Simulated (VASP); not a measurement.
# Pb (Im-3m) in VASP: a series of runs

Runs on Pb. Level: PBEsol. Tasks: relaxation of cell and atoms.

Program: VASP 6.6.1. These are calculated values, not measurements. Logs are shortened: lines on timing, memory, paths and dates and some standing lists are left out, and cuts for length are marked.

## Step 1: The cell of the first run

Symmetry: Im-3m, No. 229, cubic system. The conventional cell has a = 3.959 Å, b = 3.959 Å, c = 3.959 Å, α = 90.00°, β = 90.00°, γ = 90.00°. Pb (site symmetry m-3m) has 14 Pb at 3.43 to 3.96 Å within 4.5 Å.

This isn't the form of Pb at room conditions, which is fcc.

## Step 2: Relaxation of cell and atoms, PBEsol, target pressure 6 GPa, at which the enthalpy is minimised

Input file INCAR:

```
  ALGO = Normal
  EDIFF = 1E-7
  EDIFFG = -0.03
  ENCUT = 500
  GGA = PS
  GGA_COMPAT = False
  IBRION = 2
  ISIF = 3
  ISMEAR = 1
  LASPH = True
  LCHARG = False
  LREAL = False
  LWAVE = False
  NELM = 120
  NELMIN = 4
  NSW = 100
  PREC = Accurate
  PSTRESS = 60.0
  SIGMA = 0.15
```

Input file KPOINTS:

```
k-points
0
Gamma
  12 12 12
```

Input file POSCAR:

```
Pb
1.0
   -1.9796600000      1.9796600000      1.9796600000
    1.9796600000     -1.9796600000      1.9796600000
    1.9796600000      1.9796600000     -1.9796600000
Pb
1
Direct
    0.0000000000      0.0000000000      0.0000000000
```

Potentials or basis: VASP PAW PBE potentials, release 64 (Pb_d).

Started as:

```
cat potpaw_PBE.64/Pb_d/POTCAR > POTCAR
mpirun -np 1 vasp_std > vasp.out
```

OUTCAR:

```text
EDIFF = 1E-7
   EDIFFG = -0.03
   ENCUT = 500
   GGA = PS
   IBRION = 2
   ISIF = 3
   ISMEAR = 1
   LASPH = True
   LREAL = False
   NELM = 120
   NELMIN = 4
   NSW = 100
   PREC = Accurate
   PSTRESS = 60.0

 ion  position               nearest neighbor table
   1  0.000  0.000  0.000-

  LATTYP: Found a body centered cubic cell.
 ALAT       =     3.9593200000

  Lattice vectors:

 A1 = (  -1.9796600000,   1.9796600000,   1.9796600000)
 A2 = (   1.9796600000,  -1.9796600000,   1.9796600000)
 A3 = (   1.9796600000,   1.9796600000,  -1.9796600000)

Analysis of symmetry for initial positions (statically):
=====================================================================
 Subroutine PRICEL returns:
 Original cell was already a primitive cell.

 Routine SETGRP: Setting up the symmetry group for a
 body centered cubic supercell.

 Subroutine GETGRP returns: Found 48 space group operations
 (whereof 48 operations were pure point group operations)
 out of a pool of 48 trial point group operations.

The static configuration has the point symmetry O_h .

Analysis of symmetry for dynamics (positions and initial velocities):
=====================================================================
 Subroutine PRICEL returns:
 Original cell was already a primitive cell.

 Routine SETGRP: Setting up the symmetry group for a
 body centered cubic supercell.

 Subroutine GETGRP returns: Found 48 space group operations
 (whereof 48 operations were pure point group operations)
 out of a pool of 48 trial point group operations.

The dynamic configuration has the point symmetry O_h .

 Subroutine INISYM returns: Found 48 space group operations
 (whereof 48 operations are pure point group operations),
 and found     1 'primitive' translations

----------------------------------------------------------------------------------------

                                     Primitive cell

  volume of cell :      31.0336

  direct lattice vectors                    reciprocal lattice vectors
    -1.979660000  1.979660000  1.979660000     0.000000000  0.252568623  0.252568623
     1.979660000 -1.979660000  1.979660000     0.252568623  0.000000000  0.252568623
     1.979660000  1.979660000 -1.979660000     0.252568623  0.252568623  0.000000000

  length of vectors
[... 95 lines left out ...]
   ISMEAR =     1;   SIGMA  =   0.15  broadening in eV -4-tet -1-fermi 0-gaus
   EFERMI_NEDOS =   21; number of points for ismear=-14 and -15
   IALGO  =     38    algorithm
   IMIX   =      4    mixing-type and parameters
     AMIX     =   0.40;   BMIX     =  1.00
     AMIX_MAG =   1.60;   BMIX_MAG =  1.00
  volume/ion in A,a.u.               =      31.03       209.42
  Fermi-wavevector in a.u.,A,eV,Ry     =   1.255568  2.372679 21.448918  1.576451
  Thomas-Fermi vector in A             =   2.389318
   LORBIT       =      0    0 simple, 1 ext, 2 COOP (PROOUT), +10 PAW based schemes
   GGA     = PS    functional components
   LHFCALC =     F    Hartree Fock is set to
   AEXX    =    0.0000 exact exchange contribution
   IVDW    =     0    specifies the selected vdW correction
   LEPSILON=     F    determine dielectric tensor
   LRPA    =     F    only Hartree local field effects (RPA)
 conjugate gradient relaxation of ions
 non-spin polarized calculation
 Methfessel and Paxton  Order N= 1 SIGMA  =   0.15
  energy-cutoff  :      500.00
  volume of cell :       31.03
 maximum number of plane-waves:       803
 NGX is ok and might be reduce to    28

--------------------------------------- Ionic step        1  -------------------------------------------

 number of electron      14.0000002 magnetization

 Free energy of the ion-electron system (eV)
  ---------------------------------------------------
  ext. energy  EPLUGINS =         0.00000000
  ---------------------------------------------------
  free energy    TOTEN  =        -3.94816436 eV

  energy without entropy =       -3.94727917  energy(sigma->0) =       -3.94786929

------------------------ aborting loop because EDIFF is reached ----------------------------------------

  FORCE on cell =-STRESS in cart. coord.  units (eV):
  Direction    XX          YY          ZZ          XY          YZ          ZX
  --------------------------------------------------------------------------------------
  -------------------------------------------------------------------------------------
  Total       -0.3008214     -0.3008214     -0.3008214     -0.0000000      0.0000000     -0.0000000
  in kB      -15.5305722    -15.5305722    -15.5305722     -0.0000000      0.0000000     -0.0000000
  external PRESSURE =     -75.5305722 kB  Pullay stress =      60.0000000 kB
[... 61 lines left out ...]
--------------------------------------- Ionic step        3  -------------------------------------------

 number of electron      14.0000003 magnetization

 Free energy of the ion-electron system (eV)
  ---------------------------------------------------
  ext. energy  EPLUGINS =         0.00000000
  ---------------------------------------------------
  free energy    TOTEN  =        -3.90558735 eV

  energy without entropy =       -3.90431891  energy(sigma->0) =       -3.90516454

 E-fermi :   8.5289     XC(G=0): -10.9090

 val. band max:        8.4973841850   @ k =   0.2500   0.0833  -0.0000
 cond. band min:       8.5463470956   @ k =  -0.3333   0.5000   0.0833
 fundamental gap:      0.0489629106
 Fermi energy:         8.5288745206

 k-point     1 :       0.0000    0.0000    0.0000
  band No.  band energies     occupation
      1      -8.7107      2.00000
      2      -8.7107      2.00000
      3      -8.7107      2.00000
      4      -8.3785      2.00000
      5      -8.3785      2.00000
      6      -4.1502      2.00000
      7      17.1919      0.00000
      8      17.1919      0.00000
      9      17.1919      0.00000
     10      19.7217      0.00000
     11      19.7217      0.00000
[... 309 lines left out ...]
 k-point    24 :       0.4167    0.0833    0.0833
  band No.  band energies     occupation
      1      -8.8083      2.00000
      2      -8.7018      2.00000
      3      -8.3951      2.00000
      4      -8.3841      2.00000
      5      -8.2370      2.00000
      6       0.6770      2.00000
      7       4.2173      2.00000
      8      10.4281     -0.00000
      9      12.1486      0.00000
     10      19.2360      0.00000
     11      20.1083      0.00000

 [... further k-points ...]

------------------------ aborting loop because EDIFF is reached ----------------------------------------

  FORCE on cell =-STRESS in cart. coord.  units (eV):
  Direction    XX          YY          ZZ          XY          YZ          ZX
  --------------------------------------------------------------------------------------
  -------------------------------------------------------------------------------------
  Total        0.9995037      0.9995037      0.9995037      0.0000000      0.0000000      0.0000000
  in kB       59.2413859     59.2413859     59.2413859      0.0000000      0.0000000      0.0000000
  external PRESSURE =      -0.7586141 kB  Pullay stress =      60.0000000 kB
[... 20 lines left out ...]
  energy  without entropy=       -3.9043189137  energy(sigma->0) =       -3.90516454

  enthalpy is  TOTEN    =        -2.8932844882 eV   P V=        1.0123028633

 reached required accuracy - stopping structural energy minimisation
```

OSZICAR:

```text
N       E                     dE             d eps       ncg     rms          rms(c)
DAV:   1     0.101040434166E+03    0.10104E+03   -0.72723E+03  1596   0.144E+03
DAV:   2     0.581018600447E+00   -0.10046E+03   -0.98659E+02  1608   0.320E+02
DAV:   3    -0.385757348167E+01   -0.44386E+01   -0.43901E+01  1895   0.794E+01
[... 25 lines left out ...]
DAV:   5    -0.390586526882E+01   -0.33811E-03   -0.47758E-03  1646   0.660E-01    0.550E-02
DAV:   6    -0.390559383654E+01    0.27143E-03   -0.59757E-04  1865   0.440E-01    0.102E-02
DAV:   7    -0.390558765637E+01    0.61802E-05   -0.37087E-05  1782   0.974E-02    0.136E-03
DAV:   8    -0.390558736570E+01    0.29067E-06   -0.77377E-07  1794   0.957E-03    0.496E-04
DAV:   9    -0.390558735144E+01    0.14258E-07   -0.18939E-08  1032   0.272E-03
   3 F= -.28932845E+01 E0= -.28928617E+01  d E =-.107298E+00
```

Run time: 46 s. Hardware: 1 thread of Intel Xeon 8481C, shared host; peak memory 0.17 GiB.

What came out:

* Free energy: -3.9056 eV
* Relaxed volume: 27.03 Å³/atom
* Relaxed cell: a = 3.275 Å, b = 3.275 Å, c = 3.275 Å, α = 109.47°, β = 109.47°, γ = 109.47°
* Space group after relaxing (to 0.1 Å): Im-3m (No. 229)
* Energy change on relaxing (the run minimises the enthalpy): +42.6 meV/atom
* Ionic steps: 3
* Pressure after relaxing: 5.9 GPa
* Band gap on the k mesh: zero (bands 7 and 8 overlap by 11.12 eV)

The path:
```tsv
step	energy change (eV)	largest force (eV/Å)	pressure (GPa)	volume (Å³)
1	0.0000	0.0000	-1.55	31.03
2	0.1647	0.0000	13.10	24.92
3	0.0426	0.0000	5.92	27.03
```

Final structure:
```xyz
1
Lattice="-1.8906 1.8906 1.8906 1.8906 -1.8906 1.8906 1.8906 1.8906 -1.8906" Properties=species:S:1:pos:R:3 pbc="T T T"
Pb    0.0000    0.0000    0.0000
```

Levels at points of the mesh, in eV from the Fermi level:
| k point | band 3 | band 4 | band 5 | band 6 | band 7 | band 8 | band 9 | band 10 | band 11 |
| --- | --- | --- | --- | --- | --- | --- | --- | --- | --- |
| (0.00, 0.00, 0.00) | -17.24 | -16.91 | -16.91 | -12.68 | 8.66 | 8.66 | 8.66 | 11.19 | 11.19 |
| (0.50, 0.00, 0.00) | -16.93 | -16.91 | -16.70 | -8.02 | -4.72 | 3.77 | 5.43 | 8.22 | 9.47 |
| (0.50, 0.50, 0.50) | -16.75 | -16.75 | -16.75 | -4.67 | -0.59 | -0.59 | -0.59 | 4.66 | 4.66 |

Caveat: the cell is relaxed towards a set pressure, so the run minimises the enthalpy, not the energy; the PAW data sets were made with another functional, which shifts forces and pressure a little; spin-orbit coupling is left out, which moves the levels of the heavy elements.

## Step 3: Relaxation of cell and atoms, PBEsol, target pressure 4 GPa, at which the enthalpy is minimised

Input file INCAR:

```
SYSTEM = Pb
PREC = Accurate ; ENCUT = 500
EDIFF = 1E-7 ; ISMEAR = 1
SIGMA = 0.15 ; LREAL = .False.
LASPH = .True. ; NELM = 120
ALGO = Normal ; ISIF = 3
LWAVE = .False. ; LCHARG = .False.
GGA = PS ; IBRION = 2
NSW = 100 ; EDIFFG = -0.03
PSTRESS = 40.0 ; GGA_COMPAT = .False.
NELMIN = 4
```

Input file KPOINTS:

```
regular mesh
0
Gamma
  12 12 12
  0 0 0
```

POSCAR is that of step 2.

Potentials or basis: VASP PAW PBE potentials, release 64 (Pb_d).

Started as:

```
cat potpaw_PBE.64/Pb_d/POTCAR > POTCAR
mpirun -np 1 vasp_std > vasp.out
```

Wall time 64 s (1 thread of Intel Xeon 8481C, shared host); peak memory 0.18 GiB.

The run converged. Its results:

| Quantity | Value |
| --- | --- |
| Free energy | -3.9294 eV |
| Relaxed volume | 27.81 Å³/atom |
| Relaxed cell | a = 3.306 Å, b = 3.306 Å, c = 3.306 Å, α = 109.47°, β = 109.47°, γ = 109.47° |
| Space group after relaxing (to 0.1 Å) | Im-3m (No. 229) |
| Energy change on relaxing (the run minimises the enthalpy) | +18.7 meV/atom |
| Ionic steps | 3 |
| Pressure after relaxing | 4.0 GPa |
| Band gap on the k mesh | zero (bands 7 and 8 overlap by 10.76 eV) |

The path:
```tsv
step	energy change (eV)	largest force (eV/Å)	pressure (GPa)	volume (Å³)
1	0.0000	0.0000	-1.55	31.03
2	0.0671	0.0000	7.59	26.45
3	0.0187	0.0000	4.00	27.81
```

Final structure:
```xyz
1
Lattice="-1.9085 1.9085 1.9085 1.9085 -1.9085 1.9085 1.9085 1.9085 -1.9085" Properties=species:S:1:pos:R:3 pbc="T T T"
Pb    0.0000    0.0000    0.0000
```

Levels at points of the mesh, in eV from the Fermi level:
| k point | band 4 | band 5 | band 6 | band 7 | band 8 | band 9 | band 10 | band 11 |
| --- | --- | --- | --- | --- | --- | --- | --- | --- |
| (0.00, 0.00, 0.00) | -16.88 | -16.88 | -12.44 | 8.40 | 8.40 | 8.40 | 11.18 | 11.18 |
| (0.50, 0.00, 0.00) | -16.88 | -16.68 | -7.99 | -4.55 | 3.69 | 5.37 | 8.05 | 9.34 |
| (0.50, 0.50, 0.50) | -16.73 | -16.73 | -4.80 | -0.53 | -0.53 | -0.53 | 4.64 | 4.64 |

Caveat: the cell is relaxed towards a set pressure, so the run minimises the enthalpy, not the energy; the PAW data sets were made with another functional, which shifts forces and pressure a little; spin-orbit coupling is left out, which moves the levels of the heavy elements.

## Step 4: Relaxation of cell and atoms, PBEsol

Input file INCAR:

```
ALGO = Normal
EDIFF = 1E-7
EDIFFG = -0.03
ENCUT = 500
GGA = PS
GGA_COMPAT = F
IBRION = 2
ISIF = 3
ISMEAR = 1
LASPH = T
LCHARG = F
LREAL = F
LWAVE = F
NELM = 120
NELMIN = 4
NSW = 100
PREC = Accurate
SIGMA = 0.15
```

Input file KPOINTS:

```
k-points
0
Gamma
  12 12 12
```

POSCAR is that of step 3.

Started as:

```
cat potpaw_PBE.64/Pb_d/POTCAR > POTCAR
mpirun -np 1 vasp_std > vasp.out
```

It took 30 s on 1 thread of Intel Xeon 8481C, shared host; peak memory 0.18 GiB.

The run converged. Its results:

```
Free energy                           : -3.9539 eV
Relaxed volume                        : 29.90 Å³/atom
Relaxed cell                          : a = 3.387 Å, b = 3.387 Å, c = 3.387 Å, α = 109.47°, β = 109.47°, γ = 109.47°
Space group after relaxing (to 0.1 Å) : Im-3m (No. 229)
Energy gained by relaxing             : 5.7 meV/atom
Ionic steps                           : 3
Pressure after relaxing               : 0.0 GPa
Band gap on the k mesh                : zero (bands 7 and 8 overlap by 9.88 eV)
```

The path:
| step | energy change (eV) | largest force (eV/Å) | pressure (GPa) | volume (Å³) |
| --- | --- | --- | --- | --- |
| 1 | 0.0000 | 0.0000 | -1.55 | 31.03 |
| 2 | -0.0055 | 0.0000 | 0.32 | 29.70 |
| 3 | -0.0057 | 0.0000 | 0.00 | 29.90 |

Final structure:
```cif
data_structure
_symmetry_space_group_name_H-M 'P 1'
_symmetry_Int_Tables_number 1
_cell_length_a 3.3866
_cell_length_b 3.3866
_cell_length_c 3.3866
_cell_angle_alpha 109.471
_cell_angle_beta 109.471
_cell_angle_gamma 109.471
_cell_volume 29.90
loop_
_atom_site_label
_atom_site_type_symbol
_atom_site_fract_x
_atom_site_fract_y
_atom_site_fract_z
_atom_site_occupancy
Pb1 Pb 0.00000 0.00000 0.00000 1
```

Levels at points of the mesh, in eV from the Fermi level:
```
           k point  band 4  band 5  band 6  band 7  band 8  band 9  band 10  band 11
(0.00, 0.00, 0.00)  -16.79  -16.79  -11.85    7.78    7.78    7.78    11.14    11.14
(0.50, 0.00, 0.00)  -16.80  -16.63   -7.88   -4.12    3.52    5.21     7.66     9.04
(0.50, 0.50, 0.50)  -16.67  -16.67   -5.08   -0.38   -0.38   -0.38     4.60     4.60
```

Caveat: the PAW data sets were made with another functional, which shifts forces and pressure a little; spin-orbit coupling is left out, which moves the levels of the heavy elements.

## Step 5: Overview

```csv
cell,gap on the mesh (eV),pressure (GPa)
relaxed to 6 GPa,none,5.9
relaxed to 4 GPa,none,4.0
relaxed,none,0.0
```

Alike in all rows: task relaxation of cell and atoms; level PBEsol; potentials or basis VASP PAW PBE potentials, release 64 (Pb_d); no spin polarisation; k mesh 12 × 12 × 12; cutoff (eV) 500; smearing methfessel-paxton 0.15 eV.

Caveats: the PAW data sets were made with another functional, which shifts forces and pressure a little; spin-orbit coupling is left out, which moves the levels of the heavy elements; the cell is relaxed towards a set pressure, so the run minimises the enthalpy, not the energy (at least some runs).

Total energies depend on the potentials used, so only differences within one code and one set of settings carry meaning.

The gap in the log of VASP goes by the Fermi energy; the results here count the filled bands.